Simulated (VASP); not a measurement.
Set up this calculation in VASP 6.6.1, as the native input.

```
Task                   : single point
Functional             : PBE
Potentials or basis    : VASP PAW PBE potentials, release 64 (Mg, F)
Cutoff                 : 520 eV
k mesh                 : 3 × 3 × 2
Occupations            : fermi-dirac, width 0.05 eV
Spin                   : no spin polarisation
Dipole correction      : no
Further INCAR settings : ALGO = Normal; EDIFF = 1e-06; NBANDS = 42
```

The structure of Mg3F8 (a cell with a defect) lies in POSCAR:

```
Mg3F8
1.0
    4.6754390000      0.0000000000      0.0000000000
    0.0000000000      4.6754390000      0.0000000000
    0.0000000000      0.0000000000      6.1024620000
Mg F
3 8
Direct
    0.0094720517      0.0224778892      0.0037622520
   -0.0161811543     -0.0186525800      0.5030461476
    0.5162501318      0.5367089593      0.7890952865
    0.2577441391      0.3527726487     -0.0148821902
    0.2463640313      0.8889094692      0.2552802459
    0.8062836452      0.6462490474      0.0067458019
    0.7507778414      0.1079590601      0.2514308160
    0.1828008022      0.3623715335      0.5251405089
    0.2389700732      0.8560015434      0.7508676007
    0.7606269700      0.6228223703      0.5348744490
    0.7411229192      0.1302217824      0.7608402969
```

One way to write it, as run:

INCAR

```
SYSTEM = Mg3F8
ALGO = Normal
EDIFF = 1E-6
ENCUT = 520
GGA = PE
GGA_COMPAT = .FALSE.
ISIF = 2
ISMEAR = -1
LASPH = .TRUE.
LCHARG = .FALSE.
LREAL = .FALSE.
LWAVE = .FALSE.
NBANDS = 42
NELM = 120
PREC = Accurate
SIGMA = 0.05
```

KPOINTS

```
k-points
0
G
  3 3 2
  0 0 0
```

Potentials or basis: VASP PAW PBE potentials, release 64 (Mg, F).

Run with:

```console
$ cat potpaw_PBE.64/Mg/POTCAR potpaw_PBE.64/F/POTCAR > POTCAR
$ mpirun -np 1 vasp_std > vasp.out
```

Results of the run:

```
Pressure               : 1.2 GPa
Largest force          : 0.687 eV/Å
Band gap on the k mesh : zero (bands 31 and 32 overlap by 0.02 eV)
```

Caveat: the k points lie up to 0.51 Å⁻¹ apart.

It took 69 s on 1 thread of Intel Xeon 8481C (shared host), peak memory 0.25 GiB.
